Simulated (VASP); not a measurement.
Cs3GaCl6, 10 atoms in the cell. Symmetry: Imm2, No. 44, orthorhombic system. Conventional cell: a = 7.823 Å, b = 11.064 Å, c = 7.823 Å, α = 90.00°, β = 90.00°, γ = 90.00°. Cs (site symmetry m) has 12 Cl at 3.87 to 3.99 Å and 4 Ga at 4.69 to 4.89 Å and 4 Cs at 4.77 to 4.81 Å within 5.1 Å. Within 4.1 Å of Cs (site symmetry mm2) lie 6 Cl at 3.11 to 3.22 Å. Ga (site symmetry mm2) has 6 Cl at 2.32 to 2.42 Å within 3.1 Å. Cl (site symmetry m) has 1 Ga at 2.32 Å and 1 Cs at 3.11 Å within 3.2 Å. Cl (site symmetry m) has 1 Ga at 2.37 Å and 1 Cs at 3.17 Å and 4 Cl at 3.29 to 3.40 Å within 3.5 Å. Within 3.4 Å of Cl (site symmetry m) lie 1 Ga at 2.42 Å and 1 Cs at 3.22 Å and 4 Cl at 3.23 to 3.35 Å.  This cell differs from its parent crystal: atoms displaced along a vibrational mode.

* Program: VASP 6.6.1
* Task: single point
* Functional: PBEsol
* Potentials or basis: VASP PAW PBE potentials, release 64 (Cs_sv, Ga_d, Cl)
* Cutoff: 520 eV
* k mesh: 4 × 4 × 4
* Occupations: gaussian, width 0.05 eV
* Spin: no spin polarisation
* Dipole correction: no
* Further INCAR settings: ALGO = Normal; EDIFF = 1e-07; NBANDS = 52

Potentials or basis: VASP PAW PBE potentials, release 64 (Cs_sv, Ga_d, Cl).

Command:

```bash
$ cat potpaw_PBE.64/Cs_sv/POTCAR potpaw_PBE.64/Ga_d/POTCAR potpaw_PBE.64/Cl/POTCAR > POTCAR
$ mpirun -np 1 vasp_std > vasp.out
```

Hardware: 1 thread of Intel(R) Xeon(R) 6975P-C (Granite Rapids) (shared host).

Q: How long does it take, and how much memory?

A: Run time: 4.5 min on 1 thread of Intel(R) Xeon(R) 6975P-C (Granite Rapids), with other jobs on the host, peak memory 0.64 GiB. Counts: scf iterations 18, k points 18.
